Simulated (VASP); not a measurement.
## B2Te: single point with PBE

The system is B2Te.

```
B Te
1.0
     4.90879    0.00000    0.00000
     0.00000    4.90879    0.00000
     0.00000    0.00000    4.90879
B Te
4 2
Direct
  0.25000 0.25000 0.25000
  0.25000 0.75000 0.75000
  0.75000 0.75000 0.25000
  0.75000 0.25000 0.75000
  0.00000 0.00000 0.00000
  0.50000 0.50000 0.50000
```

| Property | Result |
| --- | --- |
| Program | VASP 6.6.1 |
| Task | single point |
| Functional | PBE |
| Potentials or basis | VASP PAW PBE potentials, release 64 (B, Te) |
| Cutoff | 500 eV |
| k mesh | 4 × 4 × 4 |
| Occupations | gaussian, width 0.1 eV |
| Spin | no spin polarisation |
| Dipole correction | no |
| Further INCAR settings | ALGO = Normal; EDIFF = 1e-06; NBANDS = 21 |

* Pressure: 0.3 GPa
* Band gap on the k mesh: zero (bands 12 and 13 overlap by 0.93 eV)

Levels at points of the mesh, in eV from the Fermi level:
| k point | band 9 | band 10 | band 11 | band 12 | band 13 | band 14 | band 15 | band 16 |
| --- | --- | --- | --- | --- | --- | --- | --- | --- |
| (0.00, 0.00, 0.00) | -2.42 | -2.42 | -1.49 | 0.80 | 0.80 | 0.80 | 1.67 | 1.67 |
| (0.50, 0.00, 0.00) | -1.23 | -1.23 | -0.23 | -0.23 | 0.04 | 0.04 | 0.49 | 0.49 |
| (0.50, 0.50, 0.00) | -1.90 | -1.90 | -1.67 | -1.67 | 0.90 | 0.90 | 1.72 | 1.72 |
| (0.50, 0.50, 0.50) | -0.93 | -0.93 | -0.93 | 0.85 | 1.55 | 1.55 | 2.06 | 2.06 |

Wall time 39 s on 1 thread of Intel Xeon 8259CL, on a shared host, peak memory 0.21 GiB.

Caveat: spin-orbit coupling is left out, which moves the levels of the heavy elements.
